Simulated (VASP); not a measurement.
Wanted: the native input for a VASP 6.6.1 run.

```
Task                   : single point
Functional             : PBE
Potentials or basis    : VASP PAW PBE potentials, release 64 (Ta_pv, Nb_sv, O)
Cutoff                 : 600 eV
k mesh                 : 4 × 4 × 2
Occupations            : gaussian, width 0.15 eV
Spin                   : no spin polarisation
Dipole correction      : no
Further INCAR settings : ALGO = Normal; EDIFF = 1e-06; NBANDS = 44
```

The structure of TaNb2O5 lies in POSCAR:

```
TaNb2O5
1.0
    3.1728141687     -1.8291086251     -0.0147655889
    3.1728141687      1.8291086251     -0.0147655889
   -2.1166242881      0.0000000000      7.2465009012
Ta Nb O
1 2 5
Direct
    0.5000000000      0.5000000000      0.5000000000
    0.7061222889      0.7061222889      0.1160055101
    0.2938777111      0.2938777111      0.8839944899
    0.4027404351      0.4027404351      0.2033900927
    0.8048951897      0.8048951897      0.4138448029
    0.5972595649      0.5972595649      0.7966099073
    0.1951048103      0.1951048103      0.5861551971
    0.0000000000      0.0000000000      0.0000000000
```

The cell was built from a structure type or drawn by symmetry, and may not be a known phase.

One way to write it, as run:

INCAR

```
PREC = Accurate
ENCUT = 600
EDIFF = 1E-6
ISMEAR = 0
SIGMA = 0.15
LREAL = False
LASPH = True
NELM = 120
ALGO = Normal
ISIF = 2
LWAVE = False
LCHARG = False
GGA = PE
NBANDS = 44
GGA_COMPAT = False
```

KPOINTS

```
regular mesh
0
Gamma
  4 4 2
```

Potentials or basis: VASP PAW PBE potentials, release 64 (Ta_pv, Nb_sv, O).

The run is started by

```console
$ cat potpaw_PBE.64/Ta_pv/POTCAR potpaw_PBE.64/Nb_sv/POTCAR potpaw_PBE.64/O/POTCAR > POTCAR
$ mpirun -np 1 vasp_std > vasp.out
```

It gave:

- Pressure: -0.1 GPa
- Largest force: 0.046 eV/Å
- Band gap on the k mesh: zero (an odd number of electrons rules out a gap without spin polarisation)

Caveat: the k points lie up to 0.50 Å⁻¹ apart, too coarse for converged energies and pressures of a metal; spin-orbit coupling is left out, which moves the levels of the heavy elements; an odd number of electrons without spin polarisation forces a metal; a magnetic or distorted state may lie lower.

Wall time 52 s on 1 thread of AMD EPYC 9R45 96-Core Processor (Zen 5), on a shared host, peak memory 0.21 GiB.
